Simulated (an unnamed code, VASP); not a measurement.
One calculation of BaTe, two programs

The input INCAR:

```
  ALGO = Normal
  EDIFF = 1E-6
  ENCUT = 520
  GGA = CA
  ISIF = 2
  ISMEAR = 0
  LASPH = True
  LCHARG = True
  LELF = True
  LREAL = False
  LVHAR = True
  LWAVE = False
  NBANDS = 15
  NELM = 60
  PREC = Accurate
  SIGMA = 0.01
```

Contents of KPOINTS:

```
k-points
0
Gamma
  6 6 6
```

Contents of POSCAR:

```
BaTe
1.0
    0.0000000000      3.5333946272      3.5333946272
    3.5333946272      0.0000000000      3.5333946272
    3.5333946272      3.5333946272      0.0000000000
Ba Te
1 1
Direct
    0.0000000000      0.0000000000      0.0000000000
    0.5000000000      0.5000000000      0.5000000000
```

Input for the unnamed code:

```yaml
crystal:
  lattice:
    - [0.0, 3.5333946272, 3.5333946272]
    - [3.5333946272, 0.0, 3.5333946272]
    - [3.5333946272, 3.5333946272, 0.0]
  atoms:
    - { symbol: Ba, position: [0.0, 0.0, 0.0] }
    - { symbol: Te, position: [0.5, 0.5, 0.5] }
kpoints:
  mp_grid: { grid: [6, 6, 6] }
  band_path:
    path:
      - [0.0, 0.0, 0.0]
      - [0.5, 0.0, 0.5]
      - [0.625, 0.25, 0.625]
      - [0.375, 0.375, 0.75]
      - [0.5, 0.5, 0.5]
      - [0.5, 0.25, 0.75]
      - [0.0, 0.5, 0.5]
    npoints: 1
hamiltonian:
  xc: lda
scf:
  occupations: { method: fixed }
  n_extra_bands: 4
output:
  forces: true
  stress: true
  eigenvalues: true
```

Alike in both runs: task single point; functional LDA; k mesh 6 × 6 × 6; no spin polarisation.

|  | VASP | unnamed code |
| --- | --- | --- |
| version | VASP 6.6.1 | unnamed code |
| potentials or method | VASP PAW LDA potentials, release 64 (Ba_sv, Te) | plane waves, PAW |
| plane-wave cutoff (eV) | 520 | 420 |
| occupations | gaussian, width 0.01 eV | fixed |
| valence electrons in the cell | 16 | 26 |

|  | VASP | unnamed code | unnamed code less VASP |
| --- | --- | --- | --- |
| gap on the k mesh at the Fermi level (eV) | 1.45 | 1.54 | +0.085 |
| pressure (GPa) | -2.2 | -2.5 | -0.34 |

LDA's correlation is that of Perdew and Zunger in VASP and of Perdew and Wang (1992) in the unnamed code. VASP's potentials hold 16 valence electrons a cell and the unnamed code's 26, so a difference there can come from the potentials and not from the codes.

Neither program's run includes spin-orbit coupling.

How long it took:

- unnamed code: 1 s of wall time on 2 threads of an AMD EPYC 7R13 (Zen 3), started by `dft run input.yaml --threads 2 --pin off --max-ram 29491MiB --backend cpu --events-out ev --progress --plain --runs-dir out`.

Each time is that of a single run on a host shared with other jobs, which can slow it. A run may also have computed things that aren't shown. The unnamed code was a development build.
